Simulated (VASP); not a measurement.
# HfO2 in VASP: notebook

The runs below take HfO2 through single point, with PBE, r2SCAN.

Everything below comes from runs of VASP 6.6.1. Logs are shortened: lines on timing, memory, paths and dates and some standing lists are left out, and cuts for length are marked.

### 1 The cell of the first run

The cell holds a slab with vacuum, 3 atoms: a = 3.096 Å, b = 3.096 Å, c = 29.684 Å, α = 90.00°, β = 90.00°, γ = 120.00°.

### 2 Single point, PBE

INCAR

```
SYSTEM = HfO2
PREC = Accurate
ENCUT = 520
EDIFF = 1E-7
ISMEAR = 0
SIGMA = 0.01
LREAL = .False.
LASPH = .True.
NELM = 100
ALGO = Normal
ISIF = 2
LWAVE = .False.
LCHARG = .False.
LDIPOL = .True.
IDIPOL = 3
DIPOL = 0.5 0.5 0.303
GGA = PE
NBANDS = 18
```

KPOINTS

```
regular mesh
0
Gamma
  12 12 1
  0 0 0
```

POSCAR

```
HfO2
1.0
    3.0960367947      0.0000000000      0.0000000000
   -1.5480183974      2.6812465153      0.0000000000
    0.0000000000      0.0000000000     29.6840926408
Hf O
1 2
Direct
    0.3333333333      0.6666666667      0.3031926934
    0.6666666667      0.3333333333      0.3420346111
    0.6666666667      0.3333333333      0.2643507758
```

Potentials or basis: VASP PAW PBE potentials, release 64 (Hf_pv, O).

The run is started by

```sh
> cat potpaw_PBE.64/Hf_pv/POTCAR potpaw_PBE.64/O/POTCAR > POTCAR
> mpirun -np 1 vasp_std > vasp.out
```

OUTCAR:

```text
SYSTEM = HfO2
   PREC = Accurate
   ENCUT = 520
   EDIFF = 1E-7
   ISMEAR = 0
   LREAL = .False.
   LASPH = .True.
   NELM = 100
   ISIF = 2
   GGA = PE

 ion  position               nearest neighbor table
   1  0.333  0.667  0.303-   3 2.13   3 2.13   3 2.13   2 2.13   2 2.13   2 2.13
   2  0.667  0.333  0.342-   1 2.13   1 2.13   1 2.13
   3  0.667  0.333  0.264-   1 2.13   1 2.13   1 2.13

  LATTYP: Found a hexagonal cell.
 ALAT       =     3.0960367947
 C/A-ratio  =     9.5877712731

  Lattice vectors:

 A1 = (   3.0960367947,   0.0000000000,   0.0000000000)
 A2 = (  -1.5480183974,   2.6812465153,   0.0000000000)
 A3 = (   0.0000000000,   0.0000000000,  29.6840926408)

Analysis of symmetry for initial positions (statically):
=====================================================================
 Subroutine PRICEL returns:
 Original cell was already a primitive cell.

 Routine SETGRP: Setting up the symmetry group for a
 hexagonal supercell.

 Subroutine GETGRP returns: Found 12 space group operations
 (whereof  6 operations were pure point group operations)
 out of a pool of 24 trial point group operations.

The static configuration has the point symmetry C_3v.
 The point group associated with its full space group is D_3h.

Analysis of symmetry for dynamics (positions and initial velocities):
=====================================================================
 Subroutine PRICEL returns:
 Original cell was already a primitive cell.

 Routine SETGRP: Setting up the symmetry group for a
 hexagonal supercell.

 Subroutine GETGRP returns: Found 12 space group operations
 (whereof  6 operations were pure point group operations)
 out of a pool of 24 trial point group operations.

The dynamic configuration has the point symmetry C_3v.
 The point group associated with its full space group is D_3h.

 Subroutine INISYM returns: Found 12 space group operations
 (whereof  6 operations are pure point group operations),
 and found     1 'primitive' translations

----------------------------------------------------------------------------------------

                                     Primitive cell

  volume of cell :     246.4147

  direct lattice vectors                    reciprocal lattice vectors
     3.096036795  0.000000000  0.000000000     0.322993577  0.186480429  0.000000000
    -1.548018397  2.681246515  0.000000000     0.000000000  0.372960858  0.000000000
     0.000000000  0.000000000 29.684092641     0.000000000  0.000000000  0.033688077

  length of vectors
     3.096036795  3.096036795 29.684092641     0.372960858  0.372960858  0.033688077

  position of ions in fractional coordinates (direct lattice)
     0.333333333  0.666666667  0.303192693
     0.666666667  0.333333333  0.342034611
     0.666666667  0.333333333  0.264350776

  ion indices of the primitive-cell ions
   primitive index   ion index
                 1           1
                 2           2
                 3           3

----------------------------------------------------------------------------------------

 KPOINTS: regular mesh

Automatic generation of k-mesh.
 Grid dimensions read from file:
 generate k-points for:   12   12    1

 Generating k-lattice:

  Cartesian coordinates                     Fractional coordinates (reciprocal lattice)
     0.026916131  0.015540036  0.000000000     0.083333333  0.000000000  0.000000000
     0.000000000  0.031080071  0.000000000     0.000000000  0.083333333  0.000000000
     0.000000000  0.000000000  0.033688077     0.000000000  0.000000000  1.000000000

  Length of vectors
     0.031080071  0.031080071  0.033688077

  Shift w.r.t. Gamma in fractional coordinates (k-lattice)
     0.000000000  0.000000000  0.000000000

 Subroutine IBZKPT returns following result:
 ===========================================

 Found     19 irreducible k-points:

 Following reciprocal coordinates:
            Coordinates               Weight
  0.000000  0.000000  0.000000      1.000000
  0.083333  0.000000  0.000000      6.000000
  0.166667  0.000000  0.000000      6.000000
  0.250000  0.000000  0.000000      6.000000
  0.333333  0.000000  0.000000      6.000000
  0.416667  0.000000  0.000000      6.000000
[... 11 lines left out ...]
  0.333333  0.250000  0.000000     12.000000
  0.333333  0.333333  0.000000      2.000000
   k-points           NKPTS =     19   k-points in BZ     NKDIM =     19   number of bands    NBANDS=     18
   number of dos      NEDOS =    301   number of ions     NIONS =      3
   total plane-waves  NPLWV = 129024
   dimension x,y,z NGX =    24 NGY =   24 NGZ =  224
   dimension x,y,z NGXF=    48 NGYF=   48 NGZF=  448
   ions per type =               1   2
   NGX,Y,Z   is equivalent  to a cutoff of  12.89, 12.89, 12.55 a.u.
   NGXF,Y,Z  is equivalent  to a cutoff of  25.77, 25.77, 25.09 a.u.
 SYSTEM =  HfO2
   PREC   = accura    normal or accurate (medium, high low for compatibility)
   ISTART =      0    job   : 0-new  1-cont  2-samecut
   ICHARG =      2    charge: 1-file 2-atom 10-const
   ISPIN  =      1    spin polarized calculation?
   LNONCOLLINEAR =      F non collinear calculations
   LSORBIT =      F    spin-orbit coupling
   LASPH  =      T    aspherical Exc in radial PAW
   ENCUT  =  520.0 eV  38.22 Ry    6.18 a.u.   5.76  5.76 55.19*2*pi/ulx,y,z
   NELM   =    100;   NELMIN=  2; NELMDL= -5     # of ELM steps
   EDIFF  = 0.1E-06   stopping-criterion for ELM
   LREAL  =      F    real-space projection
   EDIFFG = 0.1E-05   stopping-criterion for IOM
   NSW    =      0    number of steps for IOM
   IBRION =     -1    ionic relax: 0-MD 1-quasi-New 2-CG
   NFREE  =      0    steps in history (QN), initial steepest desc. (CG)
   ISIF   =      2    stress and relaxation
   ISYM   =      2    0-nonsym 1-usesym 2-fastsym
   POTIM  = 0.5000    time-step for ionic-motion
   TEBEG  =    0.0;   TEEND  =   0.0 temperature during run
   PSTRESS=    0.0 pullay stress
   NELECT =      22.0000    total number of electrons
   NUPDOWN=      -1.0000    fix difference up-down
   EMIN   =  10.00;   EMAX   =-10.00  energy-range for DOS
   EFERMI =   0.00;   METHOD = LEGACY
   ISMEAR =     0;   SIGMA  =   0.01  broadening in eV -4-tet -1-fermi 0-gaus
   EFERMI_NEDOS =   21; number of points for ismear=-14 and -15
   IALGO  =     38    algorithm
   IMIX   =      4    mixing-type and parameters
     AMIX     =   0.40;   BMIX     =  1.00
     AMIX_MAG =   1.60;   BMIX_MAG =  1.00
  volume/ion in A,a.u.               =      82.14       554.30
  Fermi-wavevector in a.u.,A,eV,Ry     =   0.731690  1.382693  7.284145  0.535370
  Thomas-Fermi vector in A             =   1.823968
   LORBIT       =      0    0 simple, 1 ext, 2 COOP (PROOUT), +10 PAW based schemes
   GGA     = PE    functional components
   LHFCALC =     F    Hartree Fock is set to
   AEXX    =    0.0000 exact exchange contribution
   IVDW    =     0    specifies the selected vdW correction
   LEPSILON=     F    determine dielectric tensor
   LRPA    =     F    only Hartree local field effects (RPA)
 non-spin polarized calculation
 Gauss-broadening in eV      SIGMA  =   0.01
  energy-cutoff  :      520.00
  volume of cell :      246.41
 maximum number of plane-waves:      6696
 NGX is ok and might be reduce to    24
   NGX = 11   NGY = 11   NGZ =111

 dipolmoment           0.000000      0.000000     -0.000003 electrons x Angstroem

 number of electron      21.9999999 magnetization

 dipolmoment           0.000000      0.000000      0.000001 electrons x Angstroem

 Free energy of the ion-electron system (eV)
  ---------------------------------------------------
  ext. energy  EPLUGINS =         0.00000000
  ---------------------------------------------------
  free energy    TOTEN  =       -28.13767285 eV

  energy without entropy =      -28.13767285  energy(sigma->0) =      -28.13767285

 E-fermi :  -6.4108     XC(G=0):  -2.0144

 val. band max:       -6.5348360259   @ k =   0.1667   0.1667   0.0000
 cond. band min:      -4.5129799177   @ k =   0.2500   0.2500   0.0000
 fundamental gap:      2.0218561082
 Fermi energy:        -6.4108305341

 k-point     1 :       0.0000    0.0000    0.0000
  band No.  band energies     occupation
      1     -36.4172      2.00000
      2     -36.0170      2.00000
      3     -36.0170      2.00000
      4     -24.4287      2.00000
      5     -22.2948      2.00000
      6     -11.0291      2.00000
[... 10 lines left out ...]
     17       0.3212      0.00000
     18       1.0704      0.00000

 k-point     2 :       0.0833    0.0000    0.0000
  band No.  band energies     occupation
      1     -36.4003      2.00000
      2     -36.0940      2.00000
      3     -36.0312      2.00000
      4     -24.3334      2.00000
      5     -22.3348      2.00000
      6     -10.9153      2.00000
[... 10 lines left out ...]
     17       0.4880      0.00000
     18       1.3329      0.00000

 k-point     3 :       0.1667    0.0000    0.0000
  band No.  band energies     occupation
      1     -36.3537      2.00000
      2     -36.2977      2.00000
      3     -36.0698      2.00000
      4     -24.0827      2.00000
      5     -22.4437      2.00000
      6     -10.6946      2.00000
[... 10 lines left out ...]
     17       0.9316      0.00000
     18       1.8224      0.00000

 k-point     4 :       0.2500    0.0000    0.0000
  band No.  band energies     occupation
      1     -36.5622      2.00000
      2     -36.2892      2.00000
      3     -36.1219      2.00000
      4     -23.7631      2.00000
      5     -22.5927      2.00000
      6     -10.9047      2.00000
[... 10 lines left out ...]
     17       1.5142      0.00000
     18       2.5103      0.00000

 k-point     5 :       0.3333    0.0000    0.0000
  band No.  band energies     occupation
      1     -36.8127      2.00000
      2     -36.2235      2.00000
      3     -36.1734      2.00000
      4     -23.4691      2.00000
      5     -22.7420      2.00000
      6     -11.1294      2.00000
[... 10 lines left out ...]
     17       2.6201      0.00000
     18       3.4151      0.00000

 k-point     6 :       0.4167    0.0000    0.0000
  band No.  band energies     occupation
      1     -36.9884      2.00000
      2     -36.2107      2.00000
      3     -36.1746      2.00000
      4     -23.2696      2.00000
      5     -22.8515      2.00000
      6     -11.2045      2.00000
[... 10 lines left out ...]
     17       4.1327      0.00000
     18       4.4986      0.00000

 k-point     7 :       0.5000    0.0000    0.0000
  band No.  band energies     occupation
      1     -37.0512      2.00000
      2     -36.2243      2.00000
      3     -36.1566      2.00000
      4     -23.2000      2.00000
      5     -22.8917      2.00000
      6     -11.2091      2.00000
[... 10 lines left out ...]
     17       5.2643      0.00000
     18       5.3564      0.00000

 k-point     8 :       0.0833    0.0833    0.0000
  band No.  band energies     occupation
      1     -36.3685      2.00000
      2     -36.2304      2.00000
      3     -36.0614      2.00000
      4     -24.1603      2.00000
      5     -22.4091      2.00000
      6     -10.7129      2.00000
[... 10 lines left out ...]
     17       0.7935      0.00000
     18       1.6744      0.00000
[... 124 lines left out ...]
     17       3.2909      0.00000
     18       3.8157      0.00000

 k-point    15 :       0.3333    0.1667    0.0000
  band No.  band energies     occupation
      1     -36.9342      2.00000
      2     -36.3592      2.00000
      3     -36.1569      2.00000
      4     -23.1652      2.00000
      5     -22.8804      2.00000
      6     -10.7636      2.00000
[... 10 lines left out ...]
     17       4.7684      0.00000
     18       4.8598      0.00000

 k-point    16 :       0.4167    0.1667    0.0000
  band No.  band energies     occupation
      1     -36.9767      2.00000
      2     -36.3847      2.00000
      3     -36.1413      2.00000
      4     -23.1013      2.00000
      5     -22.9134      2.00000
      6     -10.7192      2.00000
[... 10 lines left out ...]
     17       5.6458      0.00000
     18       6.0321      0.00000

 k-point    17 :       0.2500    0.2500    0.0000
  band No.  band energies     occupation
      1     -36.8806      2.00000
      2     -36.4187      2.00000
      3     -36.1570      2.00000
      4     -23.1536      2.00000
      5     -22.8765      2.00000
      6     -10.5528      2.00000
[... 10 lines left out ...]
     17       4.6791      0.00000
     18       4.7651      0.00000

 k-point    18 :       0.3333    0.2500    0.0000
  band No.  band energies     occupation
      1     -36.9010      2.00000
      2     -36.5101      2.00000
      3     -36.1324      2.00000
      4     -23.0444      2.00000
      5     -22.9256      2.00000
      6     -10.8125      2.00000
[... 10 lines left out ...]
     17       5.7327      0.00000
     18       6.0693      0.00000

 k-point    19 :       0.3333    0.3333    0.0000
  band No.  band energies     occupation
      1     -36.8593      2.00000
      2     -36.5954      2.00000
      3     -36.1234      2.00000
      4     -22.9991      2.00000
      5     -22.9415      2.00000
      6     -10.9533      2.00000
[... 10 lines left out ...]
     17       6.3996      0.00000
     18       6.5598      0.00000

------------------------ aborting loop because EDIFF is reached ----------------------------------------

 vacuum level on the upper side and lower side of the slab       (xc-potential included)        -0.008        -0.008

  FORCE on cell =-STRESS in cart. coord.  units (eV):
  Direction    XX          YY          ZZ          XY          YZ          ZX
  --------------------------------------------------------------------------------------
  -------------------------------------------------------------------------------------
  Total        0.6274387      0.6274387      0.6104275     -0.0000000      0.0000000      0.0000000
  in kB        4.0795784      4.0795784      3.9689719     -0.0000000      0.0000000      0.0000000
  external PRESSURE =       4.0427096 kB  Pullay stress =       0.0000000 kB

 VOLUME and BASIS-vectors are now :
 -----------------------------------------------------------------------------
  energy-cutoff  :      520.00
  volume of cell :      246.41
      direct lattice vectors                 reciprocal lattice vectors
     3.096036795  0.000000000  0.000000000     0.322993577  0.186480429  0.000000000
    -1.548018397  2.681246515  0.000000000     0.000000000  0.372960858  0.000000000
     0.000000000  0.000000000 29.684092641     0.000000000  0.000000000  0.033688077

 POSITION                                       TOTAL-FORCE (eV/Angst)
 -----------------------------------------------------------------------------------
     -0.00000      1.78750      9.00000        -0.000000      0.000000      0.000000
      1.54802      0.89375     10.15299         0.000000      0.000000      0.286313
      1.54802      0.89375      7.84701         0.000000     -0.000000     -0.286313
 -----------------------------------------------------------------------------------
    total drift:                               -0.000000      0.000000      0.000073

  FREE ENERGIE OF THE ION-ELECTRON SYSTEM (eV)
  ---------------------------------------------------
  free  energy   TOTEN  =       -28.1376728458 eV

  energy  without entropy=      -28.1376728458  energy(sigma->0) =      -28.13767285

 vacuum level on the upper side and lower side of the slab         1.610         1.610
```

Wall time 4.3 min (1 thread of AMD EPYC 7R13, shared host); peak memory 0.35 GiB.

Results:

```
Free energy            : -28.1377 eV
Largest force          : 0.286 eV/Å
Band gap on the k mesh : 2.02 eV, indirect (least direct gap 2.12 eV)
```

Forces on the atoms (eV/Å):
```
Hf   0.000  0.000  0.000
O    0.000  0.000  0.286
O    0.000  0.000 -0.286
```

Levels at points of the mesh, in eV from the valence-band top:
```tsv
k point	band 7	band 8	band 9	band 10	band 11	band 12	band 13	band 14	band 15	band 16
(0.00, 0.00, 0.00)	-3.20	-3.20	-1.83	-1.83	-0.23	3.59	5.43	6.22	6.22	6.86
(0.50, 0.00, 0.00)	-2.97	-2.95	-2.85	-1.65	-0.09	2.48	6.44	7.00	7.60	9.15
```

Caveat: spin-orbit coupling is left out, which moves the levels of the heavy elements.

### 3 Single point, r2SCAN

POSCAR is that of step 2.

INCAR.step1

```
SYSTEM = HfO2
PREC = Accurate ; ENCUT = 520
ISMEAR = 0 ; SIGMA = 0.01
LREAL = .FALSE. ; LASPH = .TRUE.
NELM = 100 ; LDIPOL = .TRUE.
IDIPOL = 3 ; DIPOL = 0.5 0.5 0.303
NBANDS = 18 ; GGA = PE
ALGO = Normal ; EDIFF = 1E-4
LWAVE = .TRUE. ; LCHARG = .FALSE.
```

INCAR.step2

```
SYSTEM = HfO2
PREC = Accurate ; ENCUT = 520
EDIFF = 1E-6 ; ISMEAR = 0
SIGMA = 0.01 ; LREAL = .FALSE.
LASPH = .TRUE. ; NELM = 100
ALGO = Normal ; ISIF = 2
LWAVE = .FALSE. ; LCHARG = .FALSE.
LDIPOL = .TRUE. ; IDIPOL = 3
DIPOL = 0.5 0.5 0.303 ; METAGGA = R2SCAN
LMIXTAU = .TRUE. ; NBANDS = 18
ISTART = 1
```

KPOINTS

```
regular mesh
0
G
  12 12 1
  0 0 0
```

Potentials or basis: VASP PAW PBE potentials, release 64 (Hf_pv, O).

The run is started by

```sh
> cat potpaw_PBE.64/Hf_pv/POTCAR potpaw_PBE.64/O/POTCAR > POTCAR
> cp INCAR.step1 INCAR
> mpirun -np 1 vasp_std > vasp.out
> cp INCAR.step2 INCAR
> mpirun -np 1 vasp_std > vasp.out
```

Wall time 19 min (1 thread of AMD EPYC 7R13, shared host); peak memory 0.4 GiB.

Results (log left out):

* Free energy: -66.0620 eV
* Largest force: 0.173 eV/Å
* Band gap on the k mesh: 2.46 eV, indirect (least direct gap 2.57 eV)

Forces on the atoms (eV/Å):
```
Hf   0.000  0.000  0.000
O    0.000  0.000 -0.173
O    0.000  0.000  0.173
```

Levels at points of the mesh, in eV from the valence-band top:
| k point | band 9 | band 10 | band 11 | band 12 | band 13 | band 14 |
| --- | --- | --- | --- | --- | --- | --- |
| (0.00, 0.00, 0.00) | -1.86 | -1.86 | -0.22 | 4.19 | 6.03 | 6.72 |
| (0.50, 0.00, 0.00) | -2.91 | -1.70 | -0.10 | 2.91 | 6.95 | 7.54 |

Caveat: the PAW data sets were made with another functional, which shifts forces and pressure a little; spin-orbit coupling is left out, which moves the levels of the heavy elements.
